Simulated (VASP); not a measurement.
Input of a VASP 6.6.1 run:

INCAR

```
PREC = Accurate
ENCUT = 600
EDIFF = 1E-6
ISMEAR = 0
SIGMA = 0.01
LREAL = F
LASPH = T
NELM = 120
ALGO = Normal
ISIF = 2
LWAVE = F
LCHARG = F
GGA = PS
IVDW = 12
NBANDS = 19
GGA_COMPAT = F
```

The input KPOINTS:

```
Automatic mesh
0
Gamma
  5 5 5
```

POSCAR

```
NaHF2
1.0
    2.5340900000     -2.8616740000      0.0000000000
    2.5340900000      2.8616740000      0.0000000000
   -0.5164930000      0.0000000000      3.2028420000
Na H F
1 1 2
Direct
    0.2627520000      0.7372480000      0.5000000000
    0.9016830000      0.0983170000      0.0000000000
    0.1231410000      0.2834740000      0.8906200000
    0.7165260000      0.8768590000      0.1093800000
```

Potentials or basis: VASP PAW PBE potentials, release 64 (Na_pv, H, F).

Command:

```bash
$ cat potpaw_PBE.64/Na_pv/POTCAR potpaw_PBE.64/H/POTCAR potpaw_PBE.64/F/POTCAR > POTCAR
$ mpirun -np 1 vasp_std > vasp.out
```

(1) What does it give for the band gap on the k mesh?

(2) Predict the pressure.

## Answers

(1) 6.44 eV (least direct gap 6.88 eV).

(2) -2.5 GPa.

Caveat: three body term missing; the PAW data sets were made with another functional, which shifts forces and pressure a little.

Timing: the PBEsol+D3(BJ) single point behind this (4 atoms in its input) took 15 s on one MPI rank of AMD EPYC 9R45 (Zen 5). The host was shared with other jobs.
